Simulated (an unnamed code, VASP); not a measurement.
**Two plane-wave programs on Ge**

Contents of INCAR:

```
PREC = Accurate
ENCUT = 600
EDIFF = 1E-6
ISMEAR = 0
SIGMA = 0.1
LREAL = F
LASPH = T
NELM = 80
ALGO = Normal
ISIF = 3
LWAVE = F
LCHARG = F
GGA = PE
IBRION = 2
NSW = 90
EDIFFG = -0.04
```

The input KPOINTS:

```
Automatic mesh
0
Gamma
  6 6 4
```

Contents of POSCAR:

```
Ge
1.0
    1.8686966400     -6.1259343000      0.0000000000
    1.8686966400      6.1259343000      0.0000000000
    0.0000000000      0.0000000000      3.8874153900
Ge
4
Direct
    0.0940261200      0.9059738800      0.5000000000
    0.9059738800      0.0940261200      0.5000000000
    0.1949989000      0.8050011000      0.0000000000
    0.8050011000      0.1949989000      0.0000000000
```

Input for the unnamed code:

```yaml
crystal:
  lattice:
    - [1.86869664, -6.1259343, 0.0]
    - [1.86869664, 6.1259343, 0.0]
    - [0.0, 0.0, 3.88741539]
  atoms:
    - { symbol: Ge, position: [0.09402612, 0.90597388, 0.5] }
    - { symbol: Ge, position: [0.90597388, 0.09402612, 0.5] }
    - { symbol: Ge, position: [0.1949989, 0.8050011, 0.0] }
    - { symbol: Ge, position: [0.8050011, 0.1949989, 0.0] }
basis:
  ecutwfc: 420
kpoints:
  mp_grid: { grid: [6, 6, 4] }
hamiltonian:
  xc: pbe
scf:
  occupations: { method: gaussian, width: 0.1 }
  lower_state_search: "off"
output:
  forces: true
  stress: true
  eigenvalues: true
relax:
  adjacent_minimum: "off"
  f_tol: 0.04
  max_steps: 70
  cell: { stress_tol: 0.4 }
```

Alike in both runs: task relaxation of cell and atoms; functional PBE; k mesh 6 × 6 × 4; occupations gaussian, width 0.1 eV; no spin polarisation.

|  | VASP | unnamed code |
| --- | --- | --- |
| version | VASP 6.6.1 | unnamed code |
| potentials or method | VASP PAW PBE potentials, release 64 (Ge_d) | scalar-relativistic, plane waves, PAW |
| plane-wave cutoff (eV) | 600 | 420 |
| valence electrons in the cell | 56 | 56 |

```csv
,VASP,unnamed code,unnamed code less VASP
"gap on the k mesh at the Fermi level, each at its own relaxed structure (eV)",none,none,-
relaxed volume (Å³/atom),26.83,26.65,-0.177
relaxed length of the cell vector where the two differ most in proportion (Å),4.280,4.259,-0.0204
```

A gap of «none» marks a metal or a gap that the smearing closes.

The k mesh is coarse, so the values compare programs but aren't converged. Noted on VASP's run: the volume moved by over 15 %.

Time and hardware:

- unnamed code: 47 s of wall time on 1 thread of an Arm Neoverse V1, started by `dft run input.yaml --threads 1 --pin off --max-ram 2560MiB --backend cpu --events-out ev --progress --plain --runs-dir out`.

Each run was timed once on a shared host, so it is rough. The unnamed code's time covers its whole relaxation, of 6 steps. The unnamed code was a development build. These times show the scale of the cost.
